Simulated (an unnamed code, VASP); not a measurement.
**Ca: VASP beside the unnamed code**

Contents of POSCAR:

```
Ca
1.0
   -2.1776406900      2.1776406900      2.1776406900
    2.1776406900     -2.1776406900      2.1776406900
    2.1776406900      2.1776406900     -2.1776406900
Ca
1
Direct
    0.0000000000      0.0000000000      0.0000000000
```

Contents of INCAR.step1:

```
PREC     = Accurate       # precision mode
ENCUT    = 520            # plane-wave cutoff, eV
ISMEAR   = -1             # smearing method
SIGMA    = 0.1            # smearing width, eV
LREAL    = False          # projectors in reciprocal space
LASPH    = True           # aspherical terms in the spheres
NELM     = 100            # most SCF steps
NBANDS   = 11             # bands
GGA      = PE             # functional
ALGO     = Normal         # electronic algorithm
EDIFF    = 1E-4           # SCF threshold, eV
LWAVE    = True           # write WAVECAR
LCHARG   = False          # write CHGCAR
```

INCAR.step2

```
PREC     = Accurate       # precision mode
ENCUT    = 520            # plane-wave cutoff, eV
EDIFF    = 1E-6           # SCF threshold, eV
ISMEAR   = -1             # smearing method
SIGMA    = 0.1            # smearing width, eV
LREAL    = False          # projectors in reciprocal space
LASPH    = True           # aspherical terms in the spheres
NELM     = 100            # most SCF steps
ALGO     = Normal         # electronic algorithm
ISIF     = 2              # what is computed and relaxed
LWAVE    = False          # write WAVECAR
LCHARG   = False          # write CHGCAR
METAGGA  = R2SCAN         # meta-GGA
LMIXTAU  = True         
NBANDS   = 11             # bands
ISTART   = 1
```

File KPOINTS:

```
regular mesh
0
Gamma
  11 11 11
```

Input for the unnamed code:

```yaml
crystal:
  lattice:
    - [-2.17764069, 2.17764069, 2.17764069]
    - [2.17764069, -2.17764069, 2.17764069]
    - [2.17764069, 2.17764069, -2.17764069]
  atoms:
    - { symbol: Ca, position: [0.0, 0.0, 0.0] }
  symmetry: { tolerance: 0.0003 }
kpoints:
  mp_grid: { grid: [11, 11, 11], shift: [0, 0, 0] }
  band_path:
    path:
      - [0.0, 0.0, 0.0]
      - [0.5, -0.5, 0.5]
      - [0.0, 0.0, 0.5]
      - [0.0, 0.0, 0.0]
      - [0.25, 0.25, 0.25]
      - [0.5, -0.5, 0.5]
      - [0.25, 0.25, 0.25]
      - [0.0, 0.0, 0.5]
    npoints: 8
magnetization:
  spin_polarized: false
scf:
  occupations: { method: fermi_dirac }
  lower_state_search: "off"
  max_iter: 200
hamiltonian:
  pseudopotentials: { kind: paw }
  xc: r2scan
basis:
  ecutwfc: 500
  fft_grid_basis: typed
output:
  forces: true
  stress: true
  eigenvalues: true
  bader: true
  populations: true
  elf: true
  write_potential: true
  volumetric_format: npy
  dos:
    e_range: [-12, 8]
    de: 0.05
    projected: { site_lists: { Ca: [Ca] } }
checkpoint:
  read: saved_state
```

Alike in both runs: task single point; functional r2SCAN; k mesh 11 × 11 × 11; no spin polarisation.

|  | VASP | unnamed code |
| --- | --- | --- |
| version | VASP 6.6.1 | unnamed code |
| potentials or method | VASP PAW PBE potentials, release 64 (Ca_sv) | PAW plane waves |
| plane-wave cutoff (eV) | 520 | 500 |
| occupations | fermi-dirac, width 0.1 eV | fermi-dirac |
| valence electrons in the cell | 10 | 10 |

```csv
,VASP,unnamed code,unnamed code less VASP
pressure (GPa),0.9,0.9,-0.07
```

VASP's potentials were made for PBE, not for r2SCAN.
